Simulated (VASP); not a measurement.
# SnO (P4/nmm) in VASP: single point with PBE+D3(BJ)

Aim: the single point of SnO with PBE+D3(BJ).

Program: VASP 6.6.1. These are calculated values, not measurements. Logs are shortened: lines on timing, memory, paths and dates and some standing lists are left out, and cuts for length are marked.

## Step 1: The cell of the first run

Symmetry: P4/nmm, No. 129, tetragonal system. The conventional cell has a = 3.837 Å, b = 3.837 Å, c = 4.759 Å, α = 90.00°, β = 90.00°, γ = 90.00°. Within 3.0 Å of Sn (site symmetry 4mm) lie 4 O at 2.24 Å. O (site symmetry -4m2) has 4 Sn at 2.24 Å and 4 O at 2.71 Å within 3.0 Å.

## Step 2: Single point, PBE+D3(BJ)

File INCAR:

```
SYSTEM = SnO
ALGO = Normal ; EDIFF = 1E-6
ENCUT = 520 ; GGA = PE
ISIF = 2 ; ISMEAR = 0
IVDW = 12 ; LASPH = .TRUE.
LCHARG = .FALSE. ; LREAL = Auto
LWAVE = .FALSE. ; NBANDS = 182
NELM = 100 ; PREC = Accurate
SIGMA = 0.1
```

File KPOINTS:

```
Automatic mesh
0
Gamma
  4 4 4
  0.5 0.5 0.5
```

File POSCAR:

```
SnO
1.0
    0.0000000000      7.6731101714      4.7594503434
    0.0000000000     -7.6731101714      4.7594503434
    7.6731101714      0.0000000000     -4.7594503434
Sn O
16 16
Direct
    0.4967339968      0.9967339968      0.2500000000
    0.2467339968      0.2467339968      0.2500000000
    0.7467339968      0.7467339968      0.2500000000
    0.9967339968      0.4967339968      0.2500000000
    0.2467339968      0.7467339968      0.7500000000
    0.4967339968      0.4967339968      0.7500000000
    0.9967339968      0.9967339968      0.7500000000
    0.7467339968      0.2467339968      0.7500000000
    0.7532660032      0.0032660032      0.0000000000
    0.5032660032      0.2532660032      0.0000000000
    0.0032660032      0.7532660032      0.0000000000
    0.2532660032      0.5032660032      0.0000000000
    0.5032660032      0.7532660032      0.5000000000
    0.7532660032      0.5032660032      0.5000000000
    0.2532660032      0.0032660032      0.5000000000
    0.0032660032      0.2532660032      0.5000000000
    0.2500000000      0.7500000000      0.0000000000
    0.0000000000      0.0000000000      0.0000000000
    0.5000000000      0.5000000000      0.0000000000
    0.7500000000      0.2500000000      0.0000000000
    0.0000000000      0.5000000000      0.5000000000
    0.2500000000      0.2500000000      0.5000000000
    0.7500000000      0.7500000000      0.5000000000
    0.5000000000      0.0000000000      0.5000000000
    0.5000000000      0.7500000000      0.2500000000
    0.2500000000      0.0000000000      0.2500000000
    0.7500000000      0.5000000000      0.2500000000
    0.0000000000      0.2500000000      0.2500000000
    0.2500000000      0.5000000000      0.7500000000
    0.5000000000      0.2500000000      0.7500000000
    0.0000000000      0.7500000000      0.7500000000
    0.7500000000      0.0000000000      0.7500000000
```

Potentials or basis: VASP PAW PBE potentials, release 64 (Sn_d, O).

On the command line:

```bash
> cat potpaw_PBE.64/Sn_d/POTCAR potpaw_PBE.64/O/POTCAR > POTCAR
> mpirun -np 1 vasp_std > vasp.out
```

OUTCAR:

```text
SYSTEM = SnO
   EDIFF = 1E-6
   ENCUT = 520
   GGA = PE
   ISIF = 2
   ISMEAR = 0
   IVDW = 12
   LASPH = .TRUE.
   LREAL = Auto
   NELM = 100
   PREC = Accurate
 IVDW          = 12

 ion  position               nearest neighbor table
   1  0.497  0.997  0.250-  17 2.24  24 2.24  25 2.24  26 2.24  11 3.57  12 3.57  13 3.57  15 3.57
                            16 3.65  14 3.65   9 3.65  10 3.65
   2  0.247  0.247  0.250-  18 2.24  22 2.24  26 2.24  28 2.24   9 3.57  11 3.57  15 3.57  16 3.57
                            13 3.65  12 3.65  14 3.65  10 3.65
   3  0.747  0.747  0.250-  19 2.24  23 2.24  25 2.24  27 2.24  10 3.57  12 3.57  13 3.57  14 3.57
                            11 3.65  16 3.65   9 3.65  15 3.65
   4  0.997  0.497  0.250-  20 2.24  21 2.24  27 2.24  28 2.24   9 3.57  10 3.57  14 3.57  16 3.57
                            11 3.65  12 3.65  13 3.65  15 3.65
   5  0.247  0.747  0.750-  17 2.24  21 2.24  29 2.24  31 2.24  14 3.57  16 3.57  11 3.57  12 3.57
                            13 3.65   9 3.65  15 3.65  10 3.65
   6  0.497  0.497  0.750-  19 2.24  22 2.24  29 2.24  30 2.24  15 3.57  16 3.57  10 3.57  12 3.57
                            13 3.65  14 3.65  11 3.65   9 3.65
   7  0.997  0.997  0.750-  18 2.24  23 2.24  31 2.24  32 2.24  13 3.57  14 3.57   9 3.57  11 3.57
                            10 3.65  12 3.65  15 3.65  16 3.65
   8  0.747  0.247  0.750-  20 2.24  24 2.24  30 2.24  32 2.24  13 3.57  15 3.57   9 3.57  10 3.57
                            12 3.65  14 3.65  11 3.65  16 3.65
   9  0.753  0.003  0.000-  18 2.24  20 2.24  28 2.24  32 2.24   2 3.57   4 3.57   7 3.57   8 3.57
[... 17 lines left out ...]
  19  0.500  0.500  0.000-   3 2.24   6 2.24  10 2.24  12 2.24
  20  0.750  0.250  0.000-   4 2.24   8 2.24   9 2.24  10 2.24
  21  0.000  0.500  0.500-   4 2.24   5 2.24  14 2.24  16 2.24
  22  0.250  0.250  0.500-   2 2.24   6 2.24  15 2.24  16 2.24
[... 8 lines left out ...]
  31  0.000  0.750  0.750-   5 2.24   7 2.24  11 2.24  14 2.24
  32  0.750  0.000  0.750-   7 2.24   8 2.24   9 2.24  13 2.24

  LATTYP: Found a body centered tetragonal cell.
 ALAT       =    10.8514164700
 C/A-ratio  =     0.8772035165

  Lattice vectors:

 A1 = (   0.0000000000,   7.6731101714,   4.7594503434)
 A2 = (   0.0000000000,  -7.6731101714,   4.7594503434)
 A3 = (   7.6731101714,   0.0000000000,  -4.7594503434)

Analysis of symmetry for initial positions (statically):
=====================================================================
 Subroutine PRICEL returns following result:

  LATTYP: Found a simple tetragonal cell.
 ALAT       =     3.8365550857
 C/A-ratio  =     1.2405531100

  Lattice vectors:

 A1 = (   0.0000000000,   3.8365550857,   0.0000000000)
 A2 = (   3.8365550857,   0.0000000000,   0.0000000000)
 A3 = (  -0.0000000000,   0.0000000000,  -4.7594503434)

   8 primitive cells build up your supercell.
[... 135 lines left out ...]
   PSTRESS=    0.0 pullay stress
   NELECT =     320.0000    total number of electrons
   NUPDOWN=      -1.0000    fix difference up-down
   EMIN   =  10.00;   EMAX   =-10.00  energy-range for DOS
   EFERMI =   0.00;   METHOD = LEGACY
   ISMEAR =     0;   SIGMA  =   0.10  broadening in eV -4-tet -1-fermi 0-gaus
   EFERMI_NEDOS =   21; number of points for ismear=-14 and -15
   IALGO  =     38    algorithm
   IMIX   =      4    mixing-type and parameters
     AMIX     =   0.40;   BMIX     =  1.00
     AMIX_MAG =   1.60;   BMIX_MAG =  1.00
  volume/ion in A,a.u.               =      17.51       118.19
  Fermi-wavevector in a.u.,A,eV,Ry     =   1.358152  2.566534 25.096979  1.844576
  Thomas-Fermi vector in A             =   2.485009
   LORBIT       =      0    0 simple, 1 ext, 2 COOP (PROOUT), +10 PAW based schemes
   GGA     = PE    functional components
   LHFCALC =     F    Hartree Fock is set to
   AEXX    =    0.0000 exact exchange contribution
   IVDW    =    12    specifies the selected vdW correction
   LEPSILON=     F    determine dielectric tensor
   LRPA    =     F    only Hartree local field effects (RPA)
 non-spin polarized calculation
 Gauss-broadening in eV      SIGMA  =   0.10
  energy-cutoff  :      520.00
  volume of cell :      560.44
 maximum number of plane-waves:     15108
 NGX is ok and might be reduce to    70

 number of electron     319.9999949 magnetization

 Free energy of the ion-electron system (eV)
  ---------------------------------------------------
  ext. energy  EPLUGINS =         0.00000000
  ---------------------------------------------------
  free energy    TOTEN  =      -181.54664157 eV

  energy without entropy =     -181.54303546  energy(sigma->0) =     -181.54483851

 E-fermi :   7.1896     XC(G=0): -10.2780

 val. band max:        7.1016953856   @ k =  -0.1250   0.1250   0.1250
 cond. band min:       7.2808506342   @ k =  -0.1250   0.1250   0.1250
 fundamental gap:      0.1791552486
 Fermi energy:         7.1895938135

 k-point     1 :       0.1250    0.1250    0.1250
  band No.  band energies     occupation
      1     -14.8186      2.00000
      2     -14.7856      2.00000
      3     -14.7856      2.00000
      4     -14.7573      2.00000
      5     -14.7573      2.00000
      6     -14.7571      2.00000
[... 1914 lines left out ...]
    171       9.8771      0.00000
    172      10.0635      0.00000
 [bands above 172 left out]

------------------------ aborting loop because EDIFF is reached ----------------------------------------

 Edisp (eV)   -7.51634

 E8    (eV) :    -3.2615

  FORCE on cell =-STRESS in cart. coord.  units (eV):
  Direction    XX          YY          ZZ          XY          YZ          ZX
  --------------------------------------------------------------------------------------
  -------------------------------------------------------------------------------------
  Total       0.83977     0.83977     0.74839     0.00000    -0.00000    -0.00000
  in kB       2.40071     2.40071     2.13947     0.00000    -0.00000    -0.00000
  external pressure =        2.31 kB  Pullay stress =        0.00 kB

 VOLUME and BASIS-vectors are now :
 -----------------------------------------------------------------------------
  energy-cutoff  :      520.00
  volume of cell :      560.44
      direct lattice vectors                 reciprocal lattice vectors
     0.000000000  7.673110171  4.759450343     0.065162625  0.065162625  0.105054148
     0.000000000 -7.673110171  4.759450343     0.065162625 -0.065162625  0.105054148
     7.673110171  0.000000000 -4.759450343     0.130325250  0.000000000  0.000000000

 POSITION                                       TOTAL-FORCE (eV/Angst)
 -----------------------------------------------------------------------------------
      1.91828     -3.83656      5.91822         0.000000     -0.000000      0.068168
      1.91828      0.00000      1.15877        -0.000000     -0.000000      0.068168
      1.91828      0.00000      5.91822        -0.000000     -0.000000      0.068168
      1.91828      3.83656      5.91822         0.000000     -0.000000      0.068168
      5.75483     -3.83656      1.15877         0.000000     -0.000000      0.068168
      5.75483      0.00000      1.15877        -0.000000     -0.000000      0.068168
[... 24 lines left out ...]
      5.75483     -5.75483      0.00000        -0.000000     -0.000000     -0.000000
      5.75483      5.75483      0.00000         0.000000     -0.000000     -0.000000
 -----------------------------------------------------------------------------------
    total drift:                               -0.000000      0.000000      0.000000

  FREE ENERGIE OF THE ION-ELECTRON SYSTEM (eV)
  ---------------------------------------------------
  free  energy   TOTEN  =      -189.0629853599 eV

  energy  without entropy=     -189.0593792505  energy(sigma->0) =     -189.06118231
```

OSZICAR:

```text
N       E                     dE             d eps       ncg     rms          rms(c)
DAV:   1     0.608139733372E+04    0.60814E+04   -0.13143E+05  4036   0.273E+03
DAV:   2     0.140215641149E+04   -0.46792E+04   -0.45603E+04  4004   0.853E+02
DAV:   3     0.187795992175E+02   -0.13834E+04   -0.13112E+04  4320   0.331E+02
DAV:   4    -0.199788971000E+03   -0.21857E+03   -0.21272E+03  4752   0.127E+02
DAV:   5    -0.210607686904E+03   -0.10819E+02   -0.10651E+02  4608   0.271E+01    0.319E+01
DAV:   6    -0.180664929768E+03    0.29943E+02   -0.15313E+02  5772   0.533E+01    0.123E+01
DAV:   7    -0.181699995777E+03   -0.10351E+01   -0.21311E+01  4280   0.105E+01    0.750E+00
DAV:   8    -0.181764892251E+03   -0.64896E-01   -0.53766E+00  6152   0.701E+00    0.320E+00
DAV:   9    -0.181534174693E+03    0.23072E+00   -0.17192E+00  5528   0.520E+00    0.767E-01
DAV:  10    -0.181552246820E+03   -0.18072E-01   -0.21229E-01  5536   0.175E+00    0.602E-01
DAV:  11    -0.181546482353E+03    0.57645E-02   -0.29068E-02  5008   0.731E-01    0.181E-01
DAV:  12    -0.181546696531E+03   -0.21418E-03   -0.10826E-02  4992   0.246E-01    0.122E-01
DAV:  13    -0.181546661175E+03    0.35356E-04   -0.13100E-03  5120   0.194E-01    0.461E-02
DAV:  14    -0.181546751581E+03   -0.90407E-04   -0.41785E-04  5488   0.953E-02    0.801E-02
DAV:  15    -0.181546658022E+03    0.93559E-04   -0.17043E-04  4928   0.450E-02    0.383E-02
DAV:  16    -0.181546641594E+03    0.16427E-04   -0.11356E-04  4576   0.301E-02    0.534E-03
DAV:  17    -0.181546641567E+03    0.26950E-07   -0.86772E-06  4024   0.792E-03
   1 F= -.18906299E+03 E0= -.18906118E+03  d E =-.360611E-02
```

It took 26 min on 1 thread of AMD EPYC 9R45 (Zen 5), shared host; peak memory 1.1 GiB.

What came out:

| Property | Result |
| --- | --- |
| Free energy | -189.0630 eV |
| Pressure | 0.2 GPa |
| Largest force | 0.068 eV/Å |
| Band gap on the k mesh | 0.18 eV |
| Dispersion energy per atom | -0.235 eV |

Forces on the atoms (eV/Å):
```
Sn   0.000  0.000  0.068
Sn   0.000  0.000  0.068
Sn   0.000  0.000  0.068
Sn   0.000  0.000  0.068
Sn   0.000  0.000  0.068
Sn   0.000  0.000  0.068
Sn   0.000  0.000  0.068
Sn   0.000  0.000  0.068
Sn   0.000  0.000 -0.068
Sn   0.000  0.000 -0.068
Sn   0.000  0.000 -0.068
Sn   0.000  0.000 -0.068
Sn   0.000  0.000 -0.068
Sn   0.000  0.000 -0.068
Sn   0.000  0.000 -0.068
Sn   0.000  0.000 -0.068
O    0.000  0.000  0.000
O    0.000  0.000  0.000
O    0.000  0.000  0.000
O    0.000  0.000  0.000
O    0.000  0.000  0.000
O    0.000  0.000  0.000
O    0.000  0.000  0.000
O    0.000  0.000  0.000
O    0.000  0.000  0.000
O    0.000  0.000  0.000
O    0.000  0.000  0.000
O    0.000  0.000  0.000
O    0.000  0.000  0.000
O    0.000  0.000  0.000
O    0.000  0.000  0.000
O    0.000  0.000  0.000
```

Caveat: semilocal functionals underestimate gaps, and a narrow one can read as zero; spin-orbit coupling is left out, which moves the levels of the heavy elements; a shifted mesh leaves out Γ, where band edges can lie.
